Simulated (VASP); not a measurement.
# EuV2As2 in VASP: single point with r2SCAN

Aim: the single point of EuV2As2 with r2SCAN.

Program: VASP 6.6.1. These are calculated values, not measurements. Logs are shortened: lines on timing, memory, paths and dates and some standing lists are left out, and cuts for length are marked.

## 1. The cell of the first run

The typed cell holds 5 atoms: a = 4.330 Å, b = 4.330 Å, c = 7.136 Å, α = 90.00°, β = 90.00°, γ = 60.00°.

## 2. Single point, r2SCAN, collinear spin, ferrimagnetic start

The input, POSCAR:

```
EuV2As2
1.0
    2.1651026400      3.7500654000      0.0000000000
   -2.1651026400      3.7500654000      0.0000000000
    0.0000000000      0.0000000000      7.1357207800
As V Eu
2 2 1
Direct
    0.3333000000      0.3334000000      0.2600000000
    0.6667000000      0.6666000000      0.7400000000
    0.3333000000      0.3334000000      0.6200000000
    0.6667000000      0.6666000000      0.3800000000
    0.0000000000      0.0000000000      0.0000000000
```

The input, INCAR.step1:

```
SYSTEM = EuV2As2
PREC     = Accurate       ! precision mode
ENCUT    = 800            ! plane-wave cutoff, eV
ISMEAR   = -1             ! smearing method
SIGMA    = 0.0402         ! smearing width, eV
LREAL    = .FALSE.        ! projectors in reciprocal space
LASPH    = .TRUE.         ! aspherical terms in the spheres
NELM     = 200            ! most SCF steps
ISPIN    = 2              ! spin polarisation
MAGMOM   = -0.19 -0.19 2.74 2.74 7.51 ! initial moments
LMAXMIX  = 6              ! l up to which the mixer works
NBANDS   = 38             ! bands
GGA      = PE             ! functional
ALGO     = Normal         ! electronic algorithm
EDIFF    = 1E-5           ! SCF threshold, eV
LWAVE    = .TRUE.         ! write WAVECAR
LCHARG   = .FALSE.        ! write CHGCAR
GGA_COMPAT= .FALSE.      
KPAR     = 4
```

The input, INCAR.step2:

```
SYSTEM = EuV2As2
PREC     = Accurate       ! precision mode
ENCUT    = 800            ! plane-wave cutoff, eV
EDIFF    = 1E-6           ! SCF threshold, eV
ISMEAR   = -1             ! smearing method
SIGMA    = 0.0402         ! smearing width, eV
LREAL    = .FALSE.        ! projectors in reciprocal space
LASPH    = .TRUE.         ! aspherical terms in the spheres
NELM     = 200            ! most SCF steps
ALGO     = Normal         ! electronic algorithm
ISIF     = 2              ! what is computed and relaxed
LWAVE    = .FALSE.        ! write WAVECAR
LCHARG   = .FALSE.        ! write CHGCAR
ISPIN    = 2              ! spin polarisation
MAGMOM   = -0.19 -0.19 2.74 2.74 7.51 ! initial moments
LORBIT   = 11             ! projections on sites
LMAXMIX  = 6              ! l up to which the mixer works
METAGGA  = R2SCAN         ! meta-GGA
LMIXTAU  = .TRUE.       
NBANDS   = 38             ! bands
ISTART   = 1            
GGA_COMPAT= .FALSE.      
KPAR     = 4
```

The input, KPOINTS:

```
Automatic mesh
0
G
  6 6 4
  0 0 0
```

Potentials or basis: VASP PAW PBE potentials, release 64 (As, V_sv, Eu).

Command:

```bash
cat potpaw_PBE.64/As/POTCAR potpaw_PBE.64/V_sv/POTCAR potpaw_PBE.64/Eu/POTCAR > POTCAR
cp INCAR.step1 INCAR
mpirun -np 4 vasp_std > vasp.out
cp INCAR.step2 INCAR
mpirun -np 4 vasp_std > vasp.out
```

OUTCAR:

```text
SYSTEM = EuV2As2
   PREC = Accurate
   ENCUT = 800
   EDIFF = 1E-6
   ISMEAR = -1
   LREAL = .FALSE.
   LASPH = .TRUE.
   NELM = 200
   ISIF = 2
   ISPIN = 2
   LORBIT = 11
   METAGGA = R2SCAN
   ISTART = 1

 ion  position               nearest neighbor table
   1  0.333  0.333  0.260-   3 2.57   4 2.64   4 2.64   4 2.64   5 3.11   5 3.11   5 3.11
   2  0.667  0.667  0.740-   4 2.57   3 2.64   3 2.64   3 2.64   5 3.11   5 3.11   5 3.11
   3  0.333  0.333  0.620-   1 2.57   2 2.64   2 2.64   2 2.64
   4  0.667  0.667  0.380-   2 2.57   1 2.64   1 2.64   1 2.64
   5  0.000  0.000  0.000-   2 3.11   1 3.11   2 3.11   1 3.11   2 3.11   1 3.11

  LATTYP: Found a hexagonal cell.
 ALAT       =     4.3302032223
 C/A-ratio  =     1.6478951250

  Lattice vectors:

 A1 = (   2.1651026400,  -3.7500654000,   0.0000000000)
 A2 = (   2.1651026400,   3.7500654000,   0.0000000000)
 A3 = (   0.0000000000,   0.0000000000,   7.1357207800)

Analysis of symmetry for initial positions (statically):
=====================================================================
 Subroutine PRICEL returns:
 Original cell was already a primitive cell.

 Routine SETGRP: Setting up the symmetry group for a
 hexagonal supercell.

 Subroutine GETGRP returns: Found  4 space group operations
 (whereof  4 operations were pure point group operations)
 out of a pool of 24 trial point group operations.

The static configuration has the point symmetry C_2h.

Analysis of symmetry for dynamics (positions and initial velocities):
=====================================================================
 Subroutine PRICEL returns:
 Original cell was already a primitive cell.

 Routine SETGRP: Setting up the symmetry group for a
 hexagonal supercell.

 Subroutine GETGRP returns: Found  4 space group operations
 (whereof  4 operations were pure point group operations)
 out of a pool of 24 trial point group operations.

The dynamic configuration has the point symmetry C_2h.

Analysis of structural, dynamic, and magnetic symmetry:
=====================================================================
 Subroutine PRICEL returns:
 Original cell was already a primitive cell.

 Routine SETGRP: Setting up the symmetry group for a
[... 133 lines left out ...]
  volume/ion in A,a.u.               =      23.17       156.39
  Fermi-wavevector in a.u.,A,eV,Ry     =   1.261358  2.383621 21.647199  1.591024
  Thomas-Fermi vector in A             =   2.394821
   LORBIT       =     11    0 simple, 1 ext, 2 COOP (PROOUT), +10 PAW based schemes
   METAGGA = R2SCAN    functional components
   LHFCALC =     F    Hartree Fock is set to
   AEXX    =    0.0000 exact exchange contribution
   IVDW    =     0    specifies the selected vdW correction
   LEPSILON=     F    determine dielectric tensor
   LRPA    =     F    only Hartree local field effects (RPA)
 spin polarized calculation
  energy-cutoff  :      800.00
  volume of cell :      115.87
 maximum number of plane-waves:      5988
   NGX = 19   NGY = 19   NGZ = 33

 number of electron      53.0000001 magnetization       7.6622910

 Free energy of the ion-electron system (eV)
  ---------------------------------------------------
  ext. energy  EPLUGINS =         0.00000000
  ---------------------------------------------------
  free energy    TOTEN  =      -100.23697225 eV

  energy without entropy =     -100.21403558  energy(sigma->0) =     -100.22550392

 E-fermi :   4.7123     XC(G=0): -10.6797

 val. band max:        4.6988292573   @ k =   0.0000   0.0000   0.5000
 cond. band min:       4.7124889295   @ k =   0.3333   0.1667   0.5000
 fundamental gap:      0.0136596722
 Fermi energy:         4.7123080351

 spin component 1

 k-point     1 :       0.0000    0.0000    0.0000
  band No.  band energies     occupation
      1     -62.6056      1.00000
      2     -62.5847      1.00000
      3     -38.0034      1.00000
      4     -35.4080      1.00000
      5     -35.4079      1.00000
      6     -35.3464      1.00000
[... 973 lines left out ...]
     37       6.9178      0.00000
     38       7.5834      0.00000

 [... further k-points ...]

 spin component 2

 k-point     1 :       0.0000    0.0000    0.0000
  band No.  band energies     occupation
      1     -62.1759      1.00000
      2     -62.1546      1.00000
      3     -35.0176      1.00000
      4     -35.0175      1.00000
      5     -34.9553      1.00000
      6     -34.9550      1.00000
[... 973 lines left out ...]
     37      10.4980      0.00000
     38      10.6285      0.00000

 [... further k-points ...]
[... 5 lines left out ...]
  --------------------------------------------------------------------------------------
  -------------------------------------------------------------------------------------
  Total       -9.4211704     -9.4202418     -5.4569351      0.0007938      0.0007658     -0.0013262
  in kB     -130.2657560   -130.2529167    -75.4525978      0.0109762      0.0105887     -0.0183372
  external PRESSURE =    -111.9904235 kB  Pullay stress =       0.0000000 kB

 VOLUME and BASIS-vectors are now :
 -----------------------------------------------------------------------------
  energy-cutoff  :      800.00
  volume of cell :      115.87
      direct lattice vectors                 reciprocal lattice vectors
     2.165102640  3.750065400  0.000000000     0.230935934  0.133331008  0.000000000
    -2.165102640  3.750065400  0.000000000    -0.230935934  0.133331008  0.000000000
     0.000000000  0.000000000  7.135720780     0.000000000  0.000000000  0.140140013

 POSITION                                       TOTAL-FORCE (eV/Angst)
 -----------------------------------------------------------------------------------
     -0.00022      2.50017      1.85529         0.002199     -0.001270      0.798772
      0.00022      4.99996      5.28043        -0.002199      0.001270     -0.798772
     -0.00022      2.50017      4.42415         0.002169     -0.001252     -0.937920
      0.00022      4.99996      2.71157        -0.002169      0.001252      0.937920
      0.00000      0.00000      0.00000         0.000000      0.000000     -0.000000
 -----------------------------------------------------------------------------------
    total drift:                               -0.000000     -0.000000     -0.000000

  FREE ENERGIE OF THE ION-ELECTRON SYSTEM (eV)
  ---------------------------------------------------
  free  energy   TOTEN  =      -100.2369722470 eV

  energy  without entropy=     -100.2140355830  energy(sigma->0) =     -100.22550392

 total charge

# of ion       s       p       d       f       tot
--------------------------------------------------
    1        1.193   1.634   0.039   0.000   2.866
    2        1.193   1.634   0.039   0.000   2.866
    3        2.203   6.126   2.953   0.000  11.283
    4        2.203   6.126   2.953   0.000  11.283
    5        2.037   5.791   0.327   6.616  14.772
--------------------------------------------------
tot          8.829  21.311   6.313   6.616  43.069

 magnetization (x)

# of ion       s       p       d       f       tot
--------------------------------------------------
    1       -0.007  -0.048   0.005   0.000  -0.050
    2       -0.007  -0.048   0.005   0.000  -0.050
    3        0.003   0.004   0.318   0.000   0.325
    4        0.003   0.004   0.318   0.000   0.325
    5       -0.024  -0.186   0.086   6.595   6.471
--------------------------------------------------
tot         -0.030  -0.273   0.731   6.595   7.023
```

OUTCAR.step1:

```text
SYSTEM = EuV2As2
   PREC = Accurate
   ENCUT = 800
   ISMEAR = -1
   LREAL = .FALSE.
   LASPH = .TRUE.
[... 2223 lines left out ...]
     -0.00022      2.50017      4.42415         0.002291     -0.001323     -0.828707
      0.00022      4.99996      2.71157        -0.002291      0.001323      0.828707
      0.00000      0.00000      0.00000        -0.000000      0.000000      0.000000
 -----------------------------------------------------------------------------------
    total drift:                               -0.000000     -0.000000     -0.000000

  FREE ENERGIE OF THE ION-ELECTRON SYSTEM (eV)
  ---------------------------------------------------
  free  energy   TOTEN  =       -41.1160497259 eV

  energy  without entropy=      -41.0878856163  energy(sigma->0) =      -41.10196767
```

OSZICAR.step1:

```text
N       E                     dE             d eps       ncg     rms          rms(c)
DAV:   1     0.620819178886E+03    0.62082E+03   -0.31639E+04 10988   0.662E+03
DAV:   2     0.441638883042E+02   -0.57666E+03   -0.54584E+03 10298   0.933E+02
DAV:   3    -0.358849340371E+02   -0.80049E+02   -0.76850E+02 11084   0.203E+02
[... 31 lines left out ...]
DAV:  35    -0.411166067642E+02   -0.54595E-03   -0.46093E-04 11246   0.154E-01    0.280E+00
DAV:  36    -0.411158998575E+02    0.70691E-03   -0.32711E-03 11722   0.886E-01    0.135E+00
DAV:  37    -0.411161292648E+02   -0.22941E-03   -0.63612E-04 11548   0.122E-01    0.826E-01
DAV:  38    -0.411160140870E+02    0.11518E-03   -0.53051E-04 12172   0.362E-01    0.516E-01
DAV:  39    -0.411160482556E+02   -0.34169E-04   -0.18922E-04 11446   0.958E-02    0.221E-01
DAV:  40    -0.411160497259E+02   -0.14704E-05   -0.12813E-05  7226   0.383E-02
   1 F= -.41116050E+02 E0= -.41101968E+02  d E =-.281641E-01  mag=     7.1497
```

Run time: 26 min. Hardware: 4 MPI ranks of Intel Xeon 6975P-C (Granite Rapids), shared host; peak memory 0.97 GiB.

What came out:

```
Free energy                                           : -100.2370 eV
Pressure                                              : -11.2 GPa
Largest force                                         : 0.938 eV/Å
Net moment                                            : 7.66 μB per cell
Site moments                                          : As -0.05; V +0.33; Eu +6.47 μB
Valence electrons inside the program's atomic spheres : As 2.87; V 11.28; Eu 14.77
```

Forces in eV/Å, atoms in the order of the input:
```
As   0.002 -0.001  0.799
As  -0.002  0.001 -0.799
V    0.002 -0.001 -0.938
V   -0.002  0.001  0.938
Eu   0.000  0.000  0.000
```

Stress tensor (GPa, compression positive):
```
-13.03   0.00   0.00
  0.00 -13.03   0.00
  0.00   0.00  -7.55
```

Caveat: the PAW data sets were made with another functional, which shifts forces and pressure a little; spin-orbit coupling is left out, which moves the levels of the heavy elements; a cell with one magnetic atom can't hold antiferromagnetic order, which such compounds often take; without U or exact exchange the f levels are misplaced, which can close gaps and shift moments and volumes.
